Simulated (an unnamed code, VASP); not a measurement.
# CsBr: VASP beside the unnamed code

```
CELL_PARAMETERS angstrom
4.27540 0.00000 0.00000
0.00000 4.27540 0.00000
0.00000 0.00000 4.27540
ATOMIC_POSITIONS crystal
Cs 0.00000 0.00000 0.00000
Br 0.50000 0.50000 0.50000
```

Change from the starting cell: mode 4 frozen in at +0.000 Å, equal normal strain along x, y and z +0.0083.

Alike in both runs: task single point; functional PBEsol; k mesh 6 × 6 × 6; occupations gaussian, width 0.05 eV; no spin polarisation.

|  | VASP | unnamed code |
| --- | --- | --- |
| version | VASP 6.6.1 | unnamed code |
| potentials or method | VASP PAW PBE potentials, release 64 (Cs_sv, Br), cutoff 500 eV | scalar-relativistic, plane waves, PAW |
| valence electrons in the cell | 16 | 16 |

```csv
,VASP,unnamed code,unnamed code less VASP
gap on the k mesh at the Fermi level (eV),4.35,4.36,+0.010
least direct gap on the mesh (eV),4.35,4.36,+0.010
pressure (GPa),-0.3,-0.3,-0.05
```

VASP's potentials were made for PBE, not for PBEsol. With one functional, cell and mesh, what is left measures potentials, basis and numerics.

Spin-orbit coupling is off throughout.

How long it took:

|  | VASP | unnamed code |
| --- | --- | --- |
| wall time | not given | 1.5 s |
| run on | 1 core | 1 thread |
| processor | Intel Xeon 8259CL | Arm Neoverse V2 |
| launch command | `mpirun -np 1 vasp_std > vasp.out` | `dft run input.yaml --threads 1 --pin off --max-ram 2048MiB --backend cpu --events-out ev --progress --plain --runs-dir out` |

Each run was timed once on a host shared with other jobs, which can slow it. A run may also have computed things that aren't shown. The unnamed code was a development build.
